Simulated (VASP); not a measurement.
# HfZrS4 (an interface model) in VASP: single point with PBE+D4

Aim: the single point of HfZrS4 (an interface model) with PBE+D4.

Everything below comes from runs of VASP 6.6.1. Logs are shortened: lines on timing, memory, paths and dates and some standing lists are left out, and cuts for length are marked.

### Step 1. The cell of the first run

The cell holds layers of an interface, 6 atoms: a = 3.641 Å, b = 3.641 Å, c = 23.980 Å, α = 90.00°, β = 90.00°, γ = 120.00°.

### Step 2. Single point, PBE+D4

Input file INCAR:

```
ALGO = Normal ; DIPOL = 0.5 0.5 0.500
EDIFF = 1E-6 ; ENCUT = 400
GGA = PE ; GGA_COMPAT = F
IDIPOL = 3 ; ISIF = 2
ISMEAR = 0 ; IVDW = 13
LASPH = T ; LCHARG = F
LDIPOL = T ; LREAL = F
LWAVE = F ; NBANDS = 32
NELM = 120 ; NELMDL = -8
PREC = Accurate ; SIGMA = 0.04
```

Input file KPOINTS:

```
k-points
0
Gamma
  12 12 1
```

Input file POSCAR:

```
HfZrS4
1.0
    3.6412541697      0.0000000000      0.0000000000
   -1.8206270848      3.1534186126      0.0000000000
    0.0000000000      0.0000000000     23.9800000000
S Hf Zr
4 1 1
Direct
    0.3333333333      0.6666666667      0.3064888145
    0.6666666667      0.3333333333      0.4268320074
    0.6666666667      0.3333333333      0.5720551550
    0.3333333333      0.6666666667      0.6937958514
    0.0000000000      0.0000000000      0.3666966967
    0.0000000000      0.0000000000      0.6328804325
```

Potentials or basis: VASP PAW PBE potentials, release 64 (S, Hf_pv, Zr_sv).

Run with:

```bash
> cat potpaw_PBE.64/S/POTCAR potpaw_PBE.64/Hf_pv/POTCAR potpaw_PBE.64/Zr_sv/POTCAR > POTCAR
> mpirun -np 1 vasp_std > vasp.out
```

OUTCAR:

```text
EDIFF = 1E-6
   ENCUT = 400
   GGA = PE
   ISIF = 2
   ISMEAR = 0
   IVDW = 13
   LASPH = T
   LREAL = F
   NELM = 120
   NELMDL = -8
   PREC = Accurate

 ion  position               nearest neighbor table
   1  0.333  0.667  0.306-   5 2.55   5 2.55   5 2.55
   2  0.667  0.333  0.427-   5 2.55   5 2.55   5 2.55
   3  0.667  0.333  0.572-   6 2.56   6 2.56   6 2.56
   4  0.333  0.667  0.694-   6 2.56   6 2.56   6 2.56
   5  0.000  0.000  0.367-   2 2.55   2 2.55   2 2.55   1 2.55   1 2.55   1 2.55
   6  0.000  0.000  0.633-   3 2.56   3 2.56   3 2.56   4 2.56   4 2.56   4 2.56

  LATTYP: Found a hexagonal cell.
 ALAT       =     3.6412541697
 C/A-ratio  =     6.5856429907

  Lattice vectors:

 A1 = (   3.6412541697,   0.0000000000,   0.0000000000)
 A2 = (  -1.8206270848,   3.1534186126,   0.0000000000)
 A3 = (   0.0000000000,   0.0000000000,  23.9800000000)

Analysis of symmetry for initial positions (statically):
=====================================================================
 Subroutine PRICEL returns:
 Original cell was already a primitive cell.

 Routine SETGRP: Setting up the symmetry group for a
 hexagonal supercell.

 Subroutine GETGRP returns: Found  6 space group operations
 (whereof  6 operations were pure point group operations)
 out of a pool of 24 trial point group operations.

The static configuration has the point symmetry C_3v.

Analysis of symmetry for dynamics (positions and initial velocities):
=====================================================================
 Subroutine PRICEL returns:
 Original cell was already a primitive cell.

 Routine SETGRP: Setting up the symmetry group for a
 hexagonal supercell.

 Subroutine GETGRP returns: Found  6 space group operations
 (whereof  6 operations were pure point group operations)
 out of a pool of 24 trial point group operations.

The dynamic configuration has the point symmetry C_3v.

 Subroutine INISYM returns: Found  6 space group operations
 (whereof  6 operations are pure point group operations),
 and found     1 'primitive' translations

----------------------------------------------------------------------------------------

                                     Primitive cell

  volume of cell :     275.3479

  direct lattice vectors                    reciprocal lattice vectors
     3.641254170  0.000000000  0.000000000     0.274630650  0.158558080  0.000000000
    -1.820627085  3.153418613  0.000000000     0.000000000  0.317116160  0.000000000
[... 99 lines left out ...]
   NUPDOWN=      -1.0000    fix difference up-down
   EMIN   =  10.00;   EMAX   =-10.00  energy-range for DOS
   EFERMI =   0.00;   METHOD = LEGACY
   ISMEAR =     0;   SIGMA  =   0.04  broadening in eV -4-tet -1-fermi 0-gaus
   EFERMI_NEDOS =   21; number of points for ismear=-14 and -15
   IALGO  =     38    algorithm
   IMIX   =      4    mixing-type and parameters
     AMIX     =   0.40;   BMIX     =  1.00
     AMIX_MAG =   1.60;   BMIX_MAG =  1.00
  volume/ion in A,a.u.               =      45.89       309.69
  Fermi-wavevector in a.u.,A,eV,Ry     =   0.901641  1.703854 11.060937  0.812956
  Thomas-Fermi vector in A             =   2.024746
   LORBIT       =      0    0 simple, 1 ext, 2 COOP (PROOUT), +10 PAW based schemes
   GGA     = PE    functional components
   LHFCALC =     F    Hartree Fock is set to
   AEXX    =    0.0000 exact exchange contribution
   IVDW    =    13    specifies the selected vdW correction
   LEPSILON=     F    determine dielectric tensor
   LRPA    =     F    only Hartree local field effects (RPA)
 non-spin polarized calculation
 Gauss-broadening in eV      SIGMA  =   0.04
  energy-cutoff  :      400.00
  volume of cell :      275.35
 maximum number of plane-waves:      5052
 NGX is ok and might be reduce to    24
   NGX = 11   NGY = 11   NGZ = 79

 dipolmoment           0.000000      0.000000     -0.001493 electrons x Angstroem

 number of electron      46.0000014 magnetization

 dipolmoment           0.000000      0.000000      0.002396 electrons x Angstroem

 Free energy of the ion-electron system (eV)
  ---------------------------------------------------
  ext. energy  EPLUGINS =         0.00000000
  ---------------------------------------------------
  free energy    TOTEN  =       -44.32562478 eV

  energy without entropy =      -44.32562478  energy(sigma->0) =      -44.32562478

 E-fermi :  -1.1317     XC(G=0):  -5.1657

 val. band max:       -1.3395915350   @ k =   0.0000   0.0000   0.0000
 cond. band min:      -0.3002885622   @ k =   0.5000   0.0000   0.0000
 fundamental gap:      1.0393029729
 Fermi energy:        -1.1317108735

 k-point     1 :       0.0000    0.0000    0.0000
  band No.  band energies     occupation
      1     -50.1836      2.00000
      2     -32.0440      2.00000
      3     -31.9326      2.00000
      4     -31.9326      2.00000
      5     -28.2554      2.00000
      6     -28.0929      2.00000
[... 654 lines left out ...]
     31       4.0409      0.00000
     32       4.5727      0.00000

------------------------ aborting loop because EDIFF is reached ----------------------------------------

 vacuum level on the upper side and lower side of the slab       (xc-potential included)        -0.144        -0.188

  DFT-D4 for vdW energy calculation

  Edisp (eV):   -1.33920

  FORCE on cell =-STRESS in cart. coord.  units (eV):
  Direction    XX          YY          ZZ          XY          YZ          ZX
  --------------------------------------------------------------------------------------
  -------------------------------------------------------------------------------------
  Total      -0.44268    -0.44268    -0.23031    -0.00000     0.00000     0.00000
  in kB      -2.57582    -2.57582    -1.34011    -0.00000     0.00000     0.00000
  external pressure =       -2.16 kB  Pullay stress =        0.00 kB

 VOLUME and BASIS-vectors are now :
 -----------------------------------------------------------------------------
  energy-cutoff  :      400.00
  volume of cell :      275.35
      direct lattice vectors                 reciprocal lattice vectors
     3.641254170  0.000000000  0.000000000     0.274630650  0.158558080  0.000000000
    -1.820627085  3.153418613  0.000000000     0.000000000  0.317116160  0.000000000
     0.000000000  0.000000000 23.980000000     0.000000000  0.000000000  0.041701418

 POSITION                                       TOTAL-FORCE (eV/Angst)
 -----------------------------------------------------------------------------------
     -0.00000      2.10228      7.34960        -0.000000      0.000000      0.065045
      1.82063      1.05114     10.23543         0.000000      0.000000     -0.071199
      1.82063      1.05114     13.71788         0.000000     -0.000000     -0.002777
     -0.00000      2.10228     16.63722         0.000000      0.000000      0.007064
      0.00000      0.00000      8.79339        -0.000000      0.000000      0.000615
      0.00000      0.00000     15.17647         0.000000      0.000000      0.001252
 -----------------------------------------------------------------------------------
    total drift:                               -0.000000      0.000000      0.000096

  FREE ENERGIE OF THE ION-ELECTRON SYSTEM (eV)
  ---------------------------------------------------
  free  energy   TOTEN  =       -45.6648286676 eV

  energy  without entropy=      -45.6648286676  energy(sigma->0) =      -45.66482867

 vacuum level on the upper side and lower side of the slab         4.932         4.886
```

Wall time 4.4 min (1 thread of Intel Xeon (Emerald Rapids), shared host); peak memory 0.35 GiB.

Results:

| Item | Value |
| --- | --- |
| Free energy | -45.6648 eV |
| Largest force | 0.071 eV/Å |
| Band gap on the k mesh | 1.04 eV (least direct gap 1.68 eV) |
| Dispersion energy per atom | -0.223 eV |

Forces in eV/Å, atoms in the order of the input:
```
S    0.000  0.000  0.065
S    0.000  0.000 -0.071
S    0.000  0.000 -0.003
S    0.000  0.000  0.007
Hf   0.000  0.000  0.001
Zr   0.000  0.000  0.001
```

Levels at points of the mesh, in eV from the valence-band top:
```tsv
k point	band 20	band 21	band 22	band 23	band 24	band 25	band 26	band 27
(0.00, 0.00, 0.00)	-0.07	-0.07	0.00	0.00	1.68	1.68	2.03	2.03
(0.50, 0.00, 0.00)	-1.47	-1.11	-1.02	-0.93	1.04	1.32	3.46	3.79
```

Caveat: spin-orbit coupling is left out, which moves the levels of the heavy elements.
